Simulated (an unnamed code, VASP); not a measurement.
# Sn: VASP beside the unnamed code

File INCAR:

```
PREC = Accurate
ENCUT = 520
EDIFF = 1E-6
ISMEAR = -1
SIGMA = 0.1
LREAL = F
LASPH = T
NELM = 80
ALGO = Normal
ISIF = 2
LWAVE = F
LCHARG = F
NBANDS = 13
```

File KPOINTS:

```
Automatic mesh
0
Gamma
  13 13 13
```

Contents of POSCAR:

```
Sn
1.0
   -1.8271627431      1.8271627431      1.8271627431
    1.8271627431     -1.8271627431      1.8271627431
    1.8271627431      1.8271627431     -1.8271627431
Sn
1
Direct
    0.0000000000      0.0000000000      0.0000000000
```

Input for the unnamed code:

```yaml
crystal:
  lattice:
    - [-1.8271627431, 1.8271627431, 1.8271627431]
    - [1.8271627431, -1.8271627431, 1.8271627431]
    - [1.8271627431, 1.8271627431, -1.8271627431]
  atoms:
    - { symbol: Sn, position: [0.0, 0.0, 0.0] }
hamiltonian:
  xc: lda
  pseudopotentials:
    kind: paw
    paw:
      Sn: "pseudopotentials/Sn.paw"
basis:
  ecutwfc: 420
  fft_grid_basis: typed
kpoints:
  mp_grid: { grid: [13, 13, 13], shift: [0, 0, 0] }
magnetization:
  spin_polarized: false
scf:
  occupations: { method: fermi_dirac, width: 0.1 }
  lower_state_search: "off"
output:
  stress: true
```

Alike in both runs: task single point; functional LDA; k mesh 13 × 13 × 13; occupations fermi-dirac, width 0.1 eV; no spin polarisation.

|  | VASP | unnamed code |
| --- | --- | --- |
| version | VASP 6.6.1 | unnamed code |
| potentials or method | VASP PAW LDA potentials, release 64 (Sn_d), cutoff 520 eV | plane waves (420 eV) with PAW, scalar-relativistic |
| valence electrons in the cell | 14 | 14 |

VASP gave:

* pressure (GPa): 3.0

Which values does the unnamed code return?

Pressure (GPa): 2.9.

LDA's correlation is that of Perdew and Zunger in VASP and of Perdew and Wang (1992) in the unnamed code.

Cost of the runs:

|  | VASP | unnamed code |
| --- | --- | --- |
| wall time | not given | 0.71 s |
| run on | 1 core | 2 threads |
| processor | Intel Xeon Platinum 8259CL (Skylake/Cascade Lake) | Arm Neoverse V2 |
| launch command | `mpirun -np 1 vasp_std > vasp.out` | not recorded |

Each time is that of a single run on a host shared with other jobs, which can slow it. A run may also have computed things that aren't shown. The unnamed code was a development build.
